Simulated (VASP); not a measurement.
# Hf (P6_3/mmc) in VASP: single point with PBEsol

Aim: the single point of Hf with PBEsol.

All numbers are computed with VASP 6.6.1; they aren't measurements. Logs are shortened: lines on timing, memory, paths and dates and some standing lists are left out, and cuts for length are marked.

### 1 The cell of the first run

The structure is hexagonal, space group P6_3/mmc (No. 194). The conventional cell has a = 3.161 Å, b = 3.161 Å, c = 4.995 Å, α = 90.00°, β = 90.00°, γ = 120.00°. Within 4.1 Å of Hf (site symmetry -6m2) lie 12 Hf at 3.09 to 3.16 Å.

### 2 Single point, PBEsol

Contents of INCAR:

```
SYSTEM = Hf
PREC = Accurate
ENCUT = 500
EDIFF = 1E-6
ISMEAR = 0
SIGMA = 0.1
LREAL = .False.
LASPH = .True.
NELM = 120
ALGO = Normal
ISIF = 2
LWAVE = .False.
LCHARG = .False.
GGA = PS
NBANDS = 17
GGA_COMPAT = .False.
```

Contents of KPOINTS:

```
Automatic mesh
0
Gamma
  15 15 8
  0 0 0
```

Contents of POSCAR:

```
Hf
1.0
    3.1605956815      0.0000000000      0.0000000000
   -1.5802978408      2.7371561513      0.0000000000
    0.0000000000      0.0000000000      4.9951444051
Hf
2
Direct
    0.3333333333      0.6666666667      0.2500000000
    0.6666666667      0.3333333333      0.7500000000
```

Potentials or basis: VASP PAW PBE potentials, release 64 (Hf_pv).

Command:

```sh
$ cat potpaw_PBE.64/Hf_pv/POTCAR > POTCAR
$ mpirun -np 1 vasp_std > vasp.out
```

OUTCAR:

```text
SYSTEM = Hf
   PREC = Accurate
   ENCUT = 500
   EDIFF = 1E-6
   ISMEAR = 0
   LREAL = .False.
   LASPH = .True.
   NELM = 120
   ISIF = 2
   GGA = PS

 ion  position               nearest neighbor table
   1  0.333  0.667  0.250-   2 3.09   2 3.09   2 3.09   2 3.09   2 3.09   2 3.09
   2  0.667  0.333  0.750-   1 3.09   1 3.09   1 3.09   1 3.09   1 3.09   1 3.09

  LATTYP: Found a hexagonal cell.
 ALAT       =     3.1605956815
 C/A-ratio  =     1.5804439759

  Lattice vectors:

 A1 = (   3.1605956815,   0.0000000000,   0.0000000000)
 A2 = (  -1.5802978408,   2.7371561513,   0.0000000000)
 A3 = (   0.0000000000,   0.0000000000,   4.9951444051)

Analysis of symmetry for initial positions (statically):
=====================================================================
 Subroutine PRICEL returns:
 Original cell was already a primitive cell.

 Routine SETGRP: Setting up the symmetry group for a
 hexagonal supercell.

 Subroutine GETGRP returns: Found 24 space group operations
 (whereof 12 operations were pure point group operations)
 out of a pool of 24 trial point group operations.

The static configuration has the point symmetry D_3d.
 The point group associated with its full space group is D_6h.

Analysis of symmetry for dynamics (positions and initial velocities):
=====================================================================
 Subroutine PRICEL returns:
 Original cell was already a primitive cell.

 Routine SETGRP: Setting up the symmetry group for a
 hexagonal supercell.

 Subroutine GETGRP returns: Found 24 space group operations
 (whereof 12 operations were pure point group operations)
 out of a pool of 24 trial point group operations.

The dynamic configuration has the point symmetry D_3d.
 The point group associated with its full space group is D_6h.

 Subroutine INISYM returns: Found 24 space group operations
 (whereof 12 operations are pure point group operations),
 and found     1 'primitive' translations

----------------------------------------------------------------------------------------

                                     Primitive cell

  volume of cell :      43.2132

  direct lattice vectors                    reciprocal lattice vectors
     3.160595681  0.000000000  0.000000000     0.316396053  0.182671347  0.000000000
    -1.580297841  2.737156151  0.000000000     0.000000000  0.365342693  0.000000000
     0.000000000  0.000000000  4.995144405     0.000000000  0.000000000  0.200194413

  length of vectors
     3.160595681  3.160595682  4.995144405     0.365342693  0.365342693  0.200194413

  position of ions in fractional coordinates (direct lattice)
     0.333333333  0.666666667  0.250000000
     0.666666667  0.333333333  0.750000000

  ion indices of the primitive-cell ions
   primitive index   ion index
                 1           1
                 2           2

----------------------------------------------------------------------------------------

 KPOINTS: Automatic mesh

Automatic generation of k-mesh.
 Grid dimensions read from file:
 generate k-points for:   15   15    8

 Generating k-lattice:

  Cartesian coordinates                     Fractional coordinates (reciprocal lattice)
     0.021093070  0.012178090  0.000000000     0.066666667  0.000000000  0.000000000
     0.000000000  0.024356180  0.000000000     0.000000000  0.066666667  0.000000000
     0.000000000  0.000000000  0.025024302     0.000000000  0.000000000  0.125000000

  Length of vectors
     0.024356180  0.024356180  0.025024302

  Shift w.r.t. Gamma in fractional coordinates (k-lattice)
     0.000000000  0.000000000  0.000000000

 Subroutine IBZKPT returns following result:
 ===========================================

 Found    135 irreducible k-points:

 Following reciprocal coordinates:
            Coordinates               Weight
  0.000000  0.000000  0.000000      1.000000
  0.066667  0.000000  0.000000      6.000000
  0.133333  0.000000  0.000000      6.000000
  0.200000  0.000000  0.000000      6.000000
  0.266667  0.000000  0.000000      6.000000
  0.333333  0.000000  0.000000      6.000000
[... 16 lines left out ...]
  0.333333  0.200000  0.000000     12.000000
  0.400000  0.200000  0.000000      6.000000
 [... further k-points ...]
   k-points           NKPTS =    135   k-points in BZ     NKDIM =    135   number of bands    NBANDS=     17
   number of dos      NEDOS =    301   number of ions     NIONS =      2
   total plane-waves  NPLWV =  20736
   dimension x,y,z NGX =    24 NGY =   24 NGZ =   36
   dimension x,y,z NGXF=    48 NGYF=   48 NGZF=   72
   ions per type =               2
   NGX,Y,Z   is equivalent  to a cutoff of  12.62, 12.62, 11.98 a.u.
   NGXF,Y,Z  is equivalent  to a cutoff of  25.25, 25.25, 23.96 a.u.
 SYSTEM =  Hf
   PREC   = accura    normal or accurate (medium, high low for compatibility)
   ISTART =      0    job   : 0-new  1-cont  2-samecut
   ICHARG =      2    charge: 1-file 2-atom 10-const
   ISPIN  =      1    spin polarized calculation?
   LNONCOLLINEAR =      F non collinear calculations
   LSORBIT =      F    spin-orbit coupling
   LASPH  =      T    aspherical Exc in radial PAW
   ENCUT  =  500.0 eV  36.75 Ry    6.06 a.u.   5.76  5.76  9.11*2*pi/ulx,y,z
   NELM   =    120;   NELMIN=  2; NELMDL= -5     # of ELM steps
   EDIFF  = 0.1E-05   stopping-criterion for ELM
   LREAL  =      F    real-space projection
   EDIFFG = 0.1E-04   stopping-criterion for IOM
   NSW    =      0    number of steps for IOM
   IBRION =     -1    ionic relax: 0-MD 1-quasi-New 2-CG
   NFREE  =      0    steps in history (QN), initial steepest desc. (CG)
   ISIF   =      2    stress and relaxation
   ISYM   =      2    0-nonsym 1-usesym 2-fastsym
   POTIM  = 0.5000    time-step for ionic-motion
   TEBEG  =    0.0;   TEEND  =   0.0 temperature during run
   PSTRESS=    0.0 pullay stress
   NELECT =      20.0000    total number of electrons
   NUPDOWN=      -1.0000    fix difference up-down
   EMIN   =  10.00;   EMAX   =-10.00  energy-range for DOS
   EFERMI =   0.00;   METHOD = LEGACY
   ISMEAR =     0;   SIGMA  =   0.10  broadening in eV -4-tet -1-fermi 0-gaus
   EFERMI_NEDOS =   21; number of points for ismear=-14 and -15
   IALGO  =     38    algorithm
   IMIX   =      4    mixing-type and parameters
     AMIX     =   0.40;   BMIX     =  1.00
     AMIX_MAG =   1.60;   BMIX_MAG =  1.00
  volume/ion in A,a.u.               =      21.61       145.81
  Fermi-wavevector in a.u.,A,eV,Ry     =   1.266327  2.393012 21.818097  1.603585
  Thomas-Fermi vector in A             =   2.399534
   LORBIT       =      0    0 simple, 1 ext, 2 COOP (PROOUT), +10 PAW based schemes
   GGA     = PS    functional components
   LHFCALC =     F    Hartree Fock is set to
   AEXX    =    0.0000 exact exchange contribution
   IVDW    =     0    specifies the selected vdW correction
   LEPSILON=     F    determine dielectric tensor
   LRPA    =     F    only Hartree local field effects (RPA)
 non-spin polarized calculation
 Gauss-broadening in eV      SIGMA  =   0.10
  energy-cutoff  :      500.00
  volume of cell :       43.21
 maximum number of plane-waves:      1114
 NGX is ok and might be reduce to    24

 number of electron      19.9999997 magnetization

 Free energy of the ion-electron system (eV)
  ---------------------------------------------------
  ext. energy  EPLUGINS =         0.00000000
  ---------------------------------------------------
  free energy    TOTEN  =       -21.01000585 eV

  energy without entropy =      -21.00257424  energy(sigma->0) =      -21.00629004

 E-fermi :   5.0073     XC(G=0): -11.5514

 val. band max:        4.9887452176   @ k =   0.0667   0.0667   0.1250
 cond. band min:       5.0213008706   @ k =   0.0667   0.0000   0.5000
 fundamental gap:      0.0325556529
 Fermi energy:         5.0072590101

 k-point     1 :       0.0000    0.0000    0.0000
  band No.  band energies     occupation
      1     -26.0117      2.00000
      2     -25.1694      2.00000
      3     -25.1694      2.00000
      4     -25.0288      2.00000
      5     -25.0249      2.00000
      6     -25.0249      2.00000
[... 9 lines left out ...]
     16       7.6822      0.00000
     17      10.5137      0.00000

 k-point     2 :       0.0667    0.0000    0.0000
  band No.  band energies     occupation
      1     -25.9987      2.00000
      2     -25.1974      2.00000
      3     -25.1788      2.00000
      4     -25.0546      2.00000
      5     -25.0348      2.00000
      6     -25.0285      2.00000
[... 9 lines left out ...]
     16       7.5454      0.00000
     17      10.6275      0.00000

 k-point     3 :       0.1333    0.0000    0.0000
  band No.  band energies     occupation
      1     -25.9607      2.00000
      2     -25.2766      2.00000
      3     -25.2049      2.00000
      4     -25.1369      2.00000
      5     -25.0528      2.00000
      6     -25.0394      2.00000
[... 9 lines left out ...]
     16       7.5335      0.00000
     17      10.8912      0.00000

 k-point     4 :       0.2000    0.0000    0.0000
  band No.  band energies     occupation
      1     -25.9010      2.00000
      2     -25.3932      2.00000
      3     -25.2542      2.00000
      4     -25.2419      2.00000
      5     -25.0831      2.00000
      6     -25.0565      2.00000
[... 9 lines left out ...]
     16       8.1302      0.00000
     17      11.1791      0.00000

 k-point     5 :       0.2667    0.0000    0.0000
  band No.  band energies     occupation
      1     -25.8252      2.00000
      2     -25.5270      2.00000
      3     -25.3834      2.00000
      4     -25.2828      2.00000
      5     -25.1249      2.00000
      6     -25.0772      2.00000
[... 9 lines left out ...]
     16       8.9128      0.00000
     17      11.4172      0.00000

 k-point     6 :       0.3333    0.0000    0.0000
  band No.  band energies     occupation
      1     -25.7411      2.00000
      2     -25.6544      2.00000
      3     -25.5021      2.00000
      4     -25.3208      2.00000
      5     -25.1764      2.00000
      6     -25.0978      2.00000
[... 9 lines left out ...]
     16       9.8109      0.00000
     17      11.5827      0.00000

 k-point     7 :       0.4000    0.0000    0.0000
  band No.  band energies     occupation
      1     -25.7532      2.00000
      2     -25.6606      2.00000
      3     -25.5921      2.00000
      4     -25.3499      2.00000
      5     -25.2313      2.00000
      6     -25.1143      2.00000
[... 9 lines left out ...]
     16      10.7159      0.00000
     17      11.6810      0.00000

 k-point     8 :       0.4667    0.0000    0.0000
  band No.  band energies     occupation
      1     -25.8070      2.00000
      2     -25.6404      2.00000
      3     -25.6051      2.00000
      4     -25.3655      2.00000
      5     -25.2727      2.00000
      6     -25.1235      2.00000
[... 9 lines left out ...]
     16      11.6285      0.00000
     17      11.7254      0.00000
[... 203 lines left out ...]
      1     -25.7282      2.00000
      2     -25.6324      2.00000
      3     -25.5882      2.00000
      4     -25.3907      2.00000
      5     -25.2515      2.00000
      6     -25.1820      2.00000
[... 9 lines left out ...]
     16      11.3709      0.00000
     17      11.5838      0.00000

 k-point    20 :       0.4000    0.1333    0.0000
  band No.  band energies     occupation
      1     -25.7766      2.00000
      2     -25.6141      2.00000
      3     -25.5752      2.00000
      4     -25.4207      2.00000
      5     -25.2957      2.00000
      6     -25.1946      2.00000
[... 9 lines left out ...]
     16      11.3932      0.00000
     17      12.2494      0.00000

 k-point    21 :       0.2000    0.2000    0.0000
  band No.  band energies     occupation
      1     -25.7190      2.00000
      2     -25.5849      2.00000
      3     -25.5642      2.00000
      4     -25.3228      2.00000
      5     -25.1905      2.00000
      6     -25.1830      2.00000
[... 9 lines left out ...]
     16      10.5939      0.00000
     17      11.2141      0.00000

 k-point    22 :       0.2667    0.2000    0.0000
  band No.  band energies     occupation
      1     -25.6705      2.00000
      2     -25.6389      2.00000
      3     -25.5919      2.00000
      4     -25.3874      2.00000
      5     -25.2464      2.00000
      6     -25.2302      2.00000
[... 9 lines left out ...]
     16      11.1940      0.00000
     17      11.5541      0.00000

 k-point    23 :       0.3333    0.2000    0.0000
  band No.  band energies     occupation
      1     -25.7283      2.00000
      2     -25.5926      2.00000
      3     -25.5658      2.00000
      4     -25.4506      2.00000
      5     -25.3030      2.00000
      6     -25.2602      2.00000
[... 9 lines left out ...]
     16      11.1767      0.00000
     17      12.1495      0.00000

 k-point    24 :       0.4000    0.2000    0.0000
  band No.  band energies     occupation
      1     -25.7484      2.00000
      2     -25.5851      2.00000
      3     -25.5302      2.00000
      4     -25.4813      2.00000
      5     -25.3327      2.00000
      6     -25.2705      2.00000
[... 9 lines left out ...]
     16      11.1697      0.00000
     17      11.6622      0.00000

 [... further k-points ...]

------------------------ aborting loop because EDIFF is reached ----------------------------------------

  FORCE on cell =-STRESS in cart. coord.  units (eV):
  Direction    XX          YY          ZZ          XY          YZ          ZX
  --------------------------------------------------------------------------------------
  -------------------------------------------------------------------------------------
  Total       -0.0937194     -0.0937194     -0.1181058      0.0000000     -0.0000000      0.0000000
  in kB       -3.4747501     -3.4747501     -4.3789035      0.0000000     -0.0000000      0.0000000
  external PRESSURE =      -3.7761345 kB  Pullay stress =       0.0000000 kB

 VOLUME and BASIS-vectors are now :
 -----------------------------------------------------------------------------
  energy-cutoff  :      500.00
  volume of cell :       43.21
      direct lattice vectors                 reciprocal lattice vectors
     3.160595681  0.000000000  0.000000000     0.316396053  0.182671347  0.000000000
    -1.580297841  2.737156151  0.000000000     0.000000000  0.365342693  0.000000000
     0.000000000  0.000000000  4.995144405     0.000000000  0.000000000  0.200194413

 POSITION                                       TOTAL-FORCE (eV/Angst)
 -----------------------------------------------------------------------------------
     -0.00000      1.82477      1.24879         0.000000      0.000000      0.000000
      1.58030      0.91239      3.74636        -0.000000     -0.000000      0.000000
 -----------------------------------------------------------------------------------
    total drift:                                0.000000     -0.000000      0.000000

  FREE ENERGIE OF THE ION-ELECTRON SYSTEM (eV)
  ---------------------------------------------------
  free  energy   TOTEN  =       -21.0100058491 eV

  energy  without entropy=      -21.0025742408  energy(sigma->0) =      -21.00629004
```

It took 1.9 min on 1 thread of Intel Xeon 8481C, shared host; peak memory 0.21 GiB.

What came out:

```
Free energy            : -21.0100 eV
Pressure               : -0.4 GPa
Band gap on the k mesh : zero (bands 10 and 11 overlap by 1.61 eV)
```

Caveat: the PAW data sets were made with another functional, which shifts forces and pressure a little; spin-orbit coupling is left out, which moves the levels of the heavy elements.

The gap in the log of VASP goes by the Fermi energy; the results here count the filled bands.